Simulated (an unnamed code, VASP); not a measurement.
One calculation of Be3B, two programs

```xyz
4
Lattice="2.2773 0.0000 0.0000 -1.1387 1.9722 0.0000 0.0000 0.0000 6.7193" Properties=species:S:1:pos:R:3 pbc="T T T"
Be    1.1387    0.6574    3.3596
Be    0.0000    1.3148    1.5244
Be    0.0000    1.3148    5.1949
B     1.1387    0.6574    0.0000
```

Change from the starting cell: species swapped into the Tl3Bi type (P-6m2, No. 187).

Alike in both runs: functional PBE; k mesh 12 × 12 × 4; occupations gaussian, width 0.1 eV; no spin polarisation.

The unnamed code relaxed the structure, and its values are those at the end. VASP's run is a single point on that final structure, the one shown.

|  | VASP | unnamed code |
| --- | --- | --- |
| version | VASP 6.6.1 | unnamed code |
| potentials or method | VASP PAW PBE potentials, release 64 (Be, B) | scalar-relativistic, plane waves, PAW |
| plane-wave cutoff (eV) | 600 | 420 |
| valence electrons in the cell | 9 | 9 |

|  | VASP | unnamed code | unnamed code less VASP |
| --- | --- | --- | --- |
| gap on the k mesh at the Fermi level (eV) | none | none | - |
| pressure (GPa) | 0.3 | 0.2 | -0.14 |
| rms of the force components (eV/Å) | 0.003 | 0.007 | +0.0040 |

A gap of «none» marks a metal or a gap that the smearing closes. The functional is the same, so the differences come from potentials, cutoffs and numerics.

Run times:

|  | unnamed code | VASP |
| --- | --- | --- |
| wall time | 32 s | not given |
| run on | 1 thread | 1 core |
| processor | Intel Xeon at 2.5 GHz (Skylake/Cascade Lake) | Intel Xeon 8259CL |
| launch command | `dft run input.yaml --threads 1 --pin off --max-ram 2560MiB --backend cpu --events-out ev --progress --plain --runs-dir out` | `mpirun -np 1 vasp_std > vasp.out` |

Each time is that of a single run on a host shared with other jobs, which can slow it. The unnamed code's time covers its whole relaxation, of 6 steps. The unnamed code was a development build.
